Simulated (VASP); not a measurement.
# SnH (P4/nmm) in VASP: notebook, part 2 of 2

VASP 6.6.1. Earlier steps stand in the parts before.

### 4 Relaxation of cell and atoms, PBE

This run uses another cell than the first one, of 16.49 Å³/atom.

Contents of INCAR:

```
  PREC = Accurate
  ENCUT = 600
  EDIFF = 1E-6
  ISMEAR = 0
  SIGMA = 0.1
  LREAL = False
  LASPH = True
  NELM = 100
  ALGO = Normal
  ISIF = 3
  LWAVE = False
  LCHARG = False
  GGA = PE
  IBRION = 2
  NSW = 90
  EDIFFG = -0.04
```

Contents of KPOINTS:

```
regular mesh
0
Gamma
  6 6 4
```

Contents of POSCAR:

```
SnH
1.0
    3.7180862901      0.0000000000      0.0000000000
    0.0000000000      3.7180862901      0.0000000000
    0.0000000000      0.0000000000      4.7726754628
Sn H
2 2
Direct
    0.0000000000      0.5000000000      0.2740550578
    0.5000000000      0.0000000000      0.7259449422
    0.0000000000      0.0000000000      0.0000000000
    0.5000000000      0.5000000000      0.0000000000
```

Started as:

```sh
cat potpaw_PBE.64/Sn_d/POTCAR potpaw_PBE.64/H/POTCAR > POTCAR
mpirun -np 1 vasp_std > vasp.out
```

Wall time 2.4 min (1 thread of AMD EPYC 9R45 (Zen 5), shared host); peak memory 0.18 GiB.

Results (log left out):

- Free energy: -12.7405 eV
- Relaxed volume: 16.13 Å³/atom
- Relaxed cell: a = 3.555 Å, b = 3.555 Å, c = 5.106 Å, α = 90.00°, β = 90.00°, γ = 90.00°
- Space group after relaxing (to 0.1 Å): P4/nmm (No. 129)
- Energy gained by relaxing: 14.5 meV/atom
- Ionic steps: 12
- Pressure after relaxing: 0.3 GPa
- Largest force after relaxing: 0.022 eV/Å
- Band gap on the k mesh: zero (bands 15 and 16 overlap by 5.47 eV)

Forces in eV/Å, atoms in the order of the input:
```
Sn   0.000  0.000 -0.022
Sn   0.000  0.000  0.022
H    0.000  0.000  0.000
H    0.000  0.000  0.000
```

Stress tensor (GPa, compression positive):
```
0.35 0.00 0.00
0.00 0.35 0.00
0.00 0.00 0.16
```

Step by step:
| step | energy change (eV) | largest force (eV/Å) | pressure (GPa) | volume (Å³) |
| --- | --- | --- | --- | --- |
| 1 | 0.0000 | 0.2765 | -0.57 | 65.98 |
| 2 | -0.0116 | 0.1741 | -0.21 | 65.42 |
| 3 | -0.0201 | 0.0309 | 0.35 | 64.58 |
| 4 | -0.0192 | 0.2498 | 1.34 | 62.91 |
| 5 | -0.0222 | 0.0632 | 0.71 | 63.98 |
| 6 | -0.0371 | 0.1519 | 0.13 | 64.53 |
| 7 | -0.0321 | 0.3934 | -1.17 | 66.07 |
| 8 | -0.0443 | 0.2952 | -0.51 | 65.29 |
| 9 | -0.0516 | 0.2411 | -0.42 | 65.18 |
| 10 | -0.0532 | 0.1855 | -0.31 | 65.09 |
| 11 | -0.0574 | 0.0855 | 0.08 | 64.72 |
| 12 | -0.0582 | 0.0220 | 0.29 | 64.51 |

Final structure:
```xyz
4
Lattice="3.5545 0.0000 0.0000 0.0000 3.5545 0.0000 0.0000 0.0000 5.1062" Properties=species:S:1:pos:R:3 pbc="T T T"
Sn    3.5545    1.7773    1.4304
Sn    1.7773    0.0000    3.6758
H     3.5545    0.0000    0.0000
H     1.7773    1.7773    0.0000
```

Levels at points of the mesh, in eV from the Fermi level:
```csv
k point,band 13,band 14,band 15,band 16,band 17,band 18
"(0.00, 0.00, 0.00)",-5.64,-1.52,1.13,1.13,4.27,5.94
"(0.50, 0.00, 0.00)",-2.90,-2.90,-1.62,-1.62,3.97,3.97
"(0.50, 0.50, 0.00)",-5.62,-5.62,0.83,0.83,1.03,1.03
"(0.00, 0.00, 0.50)",-1.49,0.39,1.21,2.40,2.40,3.08
"(0.50, 0.00, 0.50)",-5.78,-5.78,2.90,2.90,4.09,4.22
"(0.50, 0.50, 0.50)",-5.18,-5.18,-2.56,-2.56,-0.64,-0.64
```

Caveat: spin-orbit coupling is left out, which moves the levels of the heavy elements.

### 5 Single point, PBE

This run uses another cell than the first one, of 16.25 Å³/atom.

Contents of INCAR:

```
SYSTEM = SnH
PREC = Accurate
ENCUT = 520
EDIFF = 1E-7
ISMEAR = 0
SIGMA = 0.1
LREAL = .FALSE.
LASPH = .TRUE.
NELM = 100
ALGO = Normal
ISIF = 2
LWAVE = .FALSE.
LCHARG = .TRUE.
GGA = PE
LELF = .TRUE.
LVHAR = .TRUE.
NBANDS = 23
```

Contents of KPOINTS:

```
regular mesh
0
G
  14 14 10
  0 0 0
```

Contents of POSCAR:

```
SnH
1.0
    3.4914193639      0.0000000000      0.0000000000
    0.0000000000      3.4914193639      0.0000000000
    0.0000000000      0.0000000000      5.3313222912
Sn H
2 2
Direct
    0.0000000000      0.5000000000      0.2800994115
    0.5000000000      0.0000000000      0.7199005885
    0.0000000000      0.0000000000      0.0000000000
    0.5000000000      0.5000000000      0.0000000000
```

Potentials or basis: VASP PAW PBE potentials, release 64 (Sn_d, H).

Started as:

```sh
cat potpaw_PBE.64/Sn_d/POTCAR potpaw_PBE.64/H/POTCAR > POTCAR
mpirun -np 1 vasp_std > vasp.out
```

OUTCAR:

```text
SYSTEM = SnH
   PREC = Accurate
   ENCUT = 520
   EDIFF = 1E-7
   ISMEAR = 0
   LREAL = .FALSE.
   LASPH = .TRUE.
   NELM = 100
   ISIF = 2
   GGA = PE

 ion  position               nearest neighbor table
   1  0.000  0.500  0.280-   3 2.30   4 2.30   3 2.30   4 2.30   2 3.40   2 3.40   2 3.40   2 3.40

   2  0.500  0.000  0.720-   3 2.30   4 2.30   4 2.30   3 2.30   1 3.40   1 3.40   1 3.40   1 3.40

   3  0.000  0.000  0.000-   1 2.30   2 2.30   1 2.30   2 2.30
   4  0.500  0.500  0.000-   1 2.30   2 2.30   2 2.30   1 2.30

  LATTYP: Found a simple tetragonal cell.
[... 827 lines left out ...]
  --------------------------------------------------------------------------------------
  -------------------------------------------------------------------------------------
  Total       -0.0417035     -0.0417035     -0.0287750      0.0000000      0.0000000      0.0000000
  in kB       -1.0281202     -1.0281202     -0.7093936      0.0000000      0.0000000      0.0000000
  external PRESSURE =      -0.9218780 kB  Pullay stress =       0.0000000 kB

 VOLUME and BASIS-vectors are now :
 -----------------------------------------------------------------------------
  energy-cutoff  :      520.00
  volume of cell :       64.99
      direct lattice vectors                 reciprocal lattice vectors
     3.491419364  0.000000000  0.000000000     0.286416467  0.000000000  0.000000000
     0.000000000  3.491419364  0.000000000     0.000000000  0.286416467  0.000000000
     0.000000000  0.000000000  5.331322291     0.000000000  0.000000000  0.187570727

 POSITION                                       TOTAL-FORCE (eV/Angst)
 -----------------------------------------------------------------------------------
      0.00000      1.74571      1.49330         0.000000     -0.000000     -0.000511
      1.74571      0.00000      3.83802        -0.000000      0.000000      0.000511
      0.00000      0.00000      0.00000         0.000000      0.000000      0.000000
      1.74571      1.74571      0.00000         0.000000      0.000000      0.000000
 -----------------------------------------------------------------------------------
    total drift:                                0.000000      0.000000     -0.000000

  FREE ENERGIE OF THE ION-ELECTRON SYSTEM (eV)
  ---------------------------------------------------
  free  energy   TOTEN  =       -12.7208323079 eV

  energy  without entropy=      -12.7137501024  energy(sigma->0) =      -12.71729121
```

stdout:

```text
POSCAR found type information on POSCAR SnH
 POSCAR found :  2 types and       4 ions
 scaLAPACK will be used
 LDA part: xc-table for (Slater+PW92), standard interpolation
 POSCAR, INCAR and KPOINTS ok, starting setup
 FFT: planning ... GRIDC
 FFT: planning ... GRID_SOFT
 FFT: planning ... GRID
 WAVECAR not read
 entering main loop
```

Run time: 2.3 min. Hardware: 1 thread of AMD EPYC 9R45 (Zen 5), shared host; peak memory 0.34 GiB.

What came out:

```
Free energy            : -12.7208 eV
Pressure               : -0.1 GPa
Band gap on the k mesh : zero (bands 15 and 16 overlap by 5.17 eV)
```

Caveat: spin-orbit coupling is left out, which moves the levels of the heavy elements.

### 6 Relaxation of cell and atoms, PBE

This run uses another cell than the first one, of 16.23 Å³/atom.

Contents of INCAR:

```
SYSTEM = SnH
PREC = Accurate
ENCUT = 600
EDIFF = 1E-6
ISMEAR = 0
SIGMA = 0.1
LREAL = .False.
LASPH = .True.
NELM = 60
ALGO = Normal
ISIF = 3
LWAVE = .False.
LCHARG = .False.
GGA = PE
IBRION = 2
NSW = 100
EDIFFG = -0.01
```

Contents of KPOINTS:

```
Automatic mesh
0
Gamma
  14 14 10
  0 0 0
```

Contents of POSCAR:

```
SnH
1.0
    3.5654139301      0.0000000000      0.0000000000
    0.0000000000      3.5654139301      0.0000000000
    0.0000000000      0.0000000000      5.1076696169
Sn H
2 2
Direct
    0.0000000000      0.5000000000      0.2791603304
    0.5000000000      0.0000000000      0.7208396696
    0.0000000000      0.0000000000      0.0000000000
    0.5000000000      0.5000000000      0.0000000000
```

Potentials or basis: VASP PAW PBE potentials, release 64 (Sn_d, H).

Started as:

```sh
cat potpaw_PBE.64/Sn_d/POTCAR potpaw_PBE.64/H/POTCAR > POTCAR
mpirun -np 1 vasp_std > vasp.out
```

Wall time 14 min (1 thread of AMD EPYC 9R45 (Zen 5), shared host); peak memory 0.38 GiB.

The run converged. Its results:

- Free energy: -12.7212 eV
- Relaxed volume: 16.25 Å³/atom
- Relaxed cell: a = 3.493 Å, b = 3.493 Å, c = 5.325 Å, α = 90.00°, β = 90.00°, γ = 90.00°
- Space group after relaxing (to 0.1 Å): P4/nmm (No. 129)
- Energy gained by relaxing: 2.7 meV/atom
- Ionic steps: 13
- Pressure after relaxing: 0.0 GPa
- Largest force after relaxing: 0.008 eV/Å
- Band gap on the k mesh: zero (bands 15 and 16 overlap by 5.19 eV)

Forces on the atoms (eV/Å):
```
Sn   0.000  0.000 -0.008
Sn   0.000  0.000  0.008
H    0.000  0.000  0.000
H    0.000  0.000  0.000
```

Step by step:
```
step  energy change (eV)  largest force (eV/Å)  pressure (GPa)  volume (Å³)
   1              0.0000                0.1658            0.19        64.93
   2             -0.0032                0.0960           -0.05        65.11
   3             -0.0049                0.0209           -0.29        65.30
   4             -0.0051                0.0134           -0.40        65.39
   5             -0.0064                0.0309           -0.10        64.97
   6             -0.0068                0.0451            0.14        64.66
   7             -0.0075                0.0390            0.07        64.68
   8             -0.0094                0.0313            0.07        64.75
   9             -0.0100                0.0365            0.02        64.83
  10             -0.0105                0.0319            0.09        64.80
  11             -0.0105                0.0307            0.07        64.81
  12             -0.0107                0.0023           -0.09        65.05
  13             -0.0107                0.0081           -0.03        64.99
```

Final structure:
```
CELL_PARAMETERS angstrom
3.49337 0.00000 0.00000
0.00000 3.49337 0.00000
0.00000 0.00000 5.32524
ATOMIC_POSITIONS crystal
Sn 0.00000 0.50000 0.28040
Sn 0.50000 0.00000 0.71960
H 0.00000 0.00000 0.00000
H 0.50000 0.50000 0.00000
```

Levels at points of the mesh, in eV from the Fermi level:
```tsv
k point	band 11	band 12	band 13	band 14	band 15	band 16	band 17	band 18	band 19
(0.00, 0.00, 0.00)	-11.33	-6.08	-5.77	-1.10	1.70	1.70	4.83	6.04	6.04
(0.50, 0.00, 0.00)	-8.33	-8.33	-2.93	-2.93	-1.83	-1.83	4.57	4.57	5.40
(0.50, 0.50, 0.00)	-5.52	-5.52	-5.27	-5.27	0.79	0.79	0.81	0.81	1.12
(0.00, 0.00, 0.50)	-10.29	-9.61	-1.08	-0.09	0.77	2.83	2.83	3.52	3.52
(0.50, 0.00, 0.50)	-7.71	-7.71	-5.60	-5.60	2.79	2.79	3.79	3.79	4.76
(0.50, 0.50, 0.50)	-5.11	-5.11	-4.91	-4.91	-2.40	-2.40	-0.30	-0.30	5.49
```

Caveat: spin-orbit coupling is left out, which moves the levels of the heavy elements.

### 7 The runs side by side

```csv
task,cell,k mesh,cutoff (eV),gap on the mesh (eV),pressure (GPa),relaxed volume (Å³/atom),largest force (eV/Å)
single point,"a = 3.743, b = 3.743, c = 4.729 Å, 4 atoms, atomic positions A",6 × 6 × 4,520,none,2.7,-,1.19
relaxation of cell and atoms,"relaxed from a = 3.743, b = 3.743, c = 4.729 Å, 4 atoms, atomic positions A",4 × 4 × 4,600,none,0.2,16.44,0.04
relaxation of cell and atoms,"relaxed from a = 3.718, b = 3.718, c = 4.773 Å, 4 atoms, atomic positions B",6 × 6 × 4,600,none,0.3,16.13,0.02
single point,"a = 3.491, b = 3.491, c = 5.331 Å, 4 atoms, atomic positions C",14 × 14 × 10,520,none,-0.1,-,-
relaxation of cell and atoms,"relaxed from a = 3.565, b = 3.565, c = 5.108 Å, 4 atoms, atomic positions D",14 × 14 × 10,600,none,0.0,16.25,0.01
```

Alike in all rows: level PBE; potentials or basis VASP PAW PBE potentials, release 64 (Sn_d, H); no spin polarisation; smearing gaussian 0.1 eV.

Caveats: some runs use coarse meshes; spin-orbit coupling is left out, which moves the levels of the heavy elements; forces of over 1 eV/Å act on the atoms, so gaps and moduli don't describe the material at rest (at least some runs).

Total energies depend on the potentials used, so only differences within one code and one set of settings carry meaning.
